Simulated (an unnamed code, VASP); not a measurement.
**GaB2As3 in VASP and in the unnamed code**

```
B As Ga
1.0
    -1.77982    1.77982    7.78102
     1.77982   -1.77982    7.78102
     1.77982    1.77982   -7.78102
B As Ga
2 3 1
Direct
  0.82521 0.82521 0.00000
  0.17479 0.17479 0.00000
  0.25000 0.75000 0.50000
  0.60051 0.10051 0.50000
  0.89949 0.39949 0.50000
  0.50000 0.50000 0.00000
```

Alike in both runs: task single point; functional r2SCAN; k mesh 10 × 10 × 10; no spin polarisation.

|  | VASP | unnamed code |
| --- | --- | --- |
| version | VASP 6.6.1 | unnamed code |
| potentials or method | VASP PAW PBE potentials, release 64 (B, As, Ga_d) | plane waves, PAW |
| plane-wave cutoff (eV) | 520 | 500 |
| occupations | gaussian, width 0.01 eV | fixed |
| valence electrons in the cell | 34 | 64 |

```tsv
	VASP	unnamed code	unnamed code less VASP
gap on the k mesh at the Fermi level (eV)	0.75	0.75	+0.005
pressure (GPa)	0.1	0.0	-0.13
```

VASP's potentials were made for PBE, not for r2SCAN. VASP's potentials hold 34 valence electrons a cell and the unnamed code's 64, so a difference there can come from the potentials and not from the codes.

Run times:

- unnamed code: 56 s of wall time on 4 threads of an AMD EPYC (Zen 3), started by `dft run input.yaml --threads 4 --pin off --max-ram 6451MiB --backend cpu --events-out ev --progress --plain --runs-dir out`.

Each time is that of a single run on a shared host, so it is rough. A time includes anything else that the run computed. The unnamed code was a development build. These times show the scale of the cost.
